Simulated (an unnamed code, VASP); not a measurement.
PtS2 in VASP and in the unnamed code

The input POSCAR:

```
PtS2
1.0
    3.5526415803      0.0000000000      0.0000000000
   -1.7763207902      3.0766778591      0.0000000000
    0.0000000000      0.0000000000      5.1227110450
Pt S
1 2
Direct
    0.0000000000      0.0000000000      0.0000000000
    0.3333333333      0.6666666667      0.2392599773
    0.6666666667      0.3333333333      0.7607400227
```

The input INCAR.step1:

```
PREC = Accurate
ENCUT = 520
EDIFF = 1E-5
ISMEAR = 0
SIGMA = 0.01
LREAL = F
LASPH = T
NELM = 80
ALGO = Normal
ISIF = 2
LWAVE = T
LCHARG = F
NBANDS = 18
GGA = PE
```

INCAR.step2

```
PREC = Accurate
ENCUT = 520
EDIFF = 1E-7
ISMEAR = 0
SIGMA = 0.01
LREAL = F
LASPH = T
NELM = 80
ALGO = Normal
ISIF = 2
LWAVE = F
LCHARG = F
GGA = PE
LHFCALC = T
AEXX = 0.05
HFSCREEN = 0.3
PRECFOCK = Normal
NBANDS = 18
ISTART = 1
```

Contents of KPOINTS:

```
regular mesh
0
Gamma
  6 6 2
```

Input for the unnamed code:

```yaml
crystal:
  lattice:
    - [3.5526415803, 0.0, 0.0]
    - [-1.7763207902, 3.0766778591, 0.0]
    - [0.0, 0.0, 5.122711045]
  atoms:
    - { symbol: Pt, position: [0.0, 0.0, 0.0] }
    - { symbol: S, position: [0.3333333333, 0.6666666667, 0.2392599773] }
    - { symbol: S, position: [0.6666666667, 0.3333333333, 0.7607400227] }
kpoints:
  mp_grid: { grid: [6, 6, 2] }
hamiltonian:
  xc: { exchange: pbe, correlation: pbe, exx: { coeff: 0.05, omega: 0.3 } }
scf:
  occupations: { method: fixed }
  n_extra_bands: 4
output:
  forces: true
  stress: true
  eigenvalues: true
```

Alike in both runs: task single point; functional PBE-based screened hybrid with a share of 0.05 of exact exchange and HFSCREEN = 0.3; k mesh 6 × 6 × 2; no spin polarisation.

|  | VASP | unnamed code |
| --- | --- | --- |
| version | VASP 6.6.1 | unnamed code |
| potentials or method | VASP PAW PBE potentials, release 64 (Pt, S) | plane waves |
| plane-wave cutoff (eV) | 520 | 420 |
| occupations | gaussian, width 0.01 eV | fixed |
| valence electrons in the cell | 22 | 30 |

```tsv
	VASP	unnamed code	unnamed code less VASP
gap on the k mesh at the Fermi level (eV)	0.93	0.93	+0.004
pressure (GPa)	2.4	2.9	+0.44
traceless stress, the component that is largest in VASP (GPa)	-0.46	-0.58	-0.123
rms of the force components (eV/Å)	0.020	0.002	-0.0178
```

VASP's potentials were made for PBE, not for PBE-based screened hybrid. Atom by atom the forces differ by 0.018 eV/Å (rms over components). VASP's potentials hold 22 valence electrons a cell and the unnamed code's 30, so a difference there can come from the potentials and not from the codes. The unnamed code's warnings: stress exchange threshold loose, stress scf threshold loose.

The k mesh is coarse, so the values compare programs but aren't converged. Spin-orbit coupling is off throughout.

Cost of the runs:

|  | VASP | unnamed code |
| --- | --- | --- |
| wall time | not given | 13 s |
| run on | 1 core | 4 threads |
| processor | AMD EPYC 7R13 (Zen 3) | Arm Neoverse N1 |
| launch command | `mpirun -np 1 vasp_std > vasp.out` | `dft run input.yaml --threads 4 --pin off --max-ram 3686MiB --backend cpu --events-out ev --progress --plain --runs-dir out` |

Each run was timed once on a host shared with other jobs, which can slow it. A run may also have computed things that aren't shown. The unnamed code was a development build. These times show the scale of the cost.
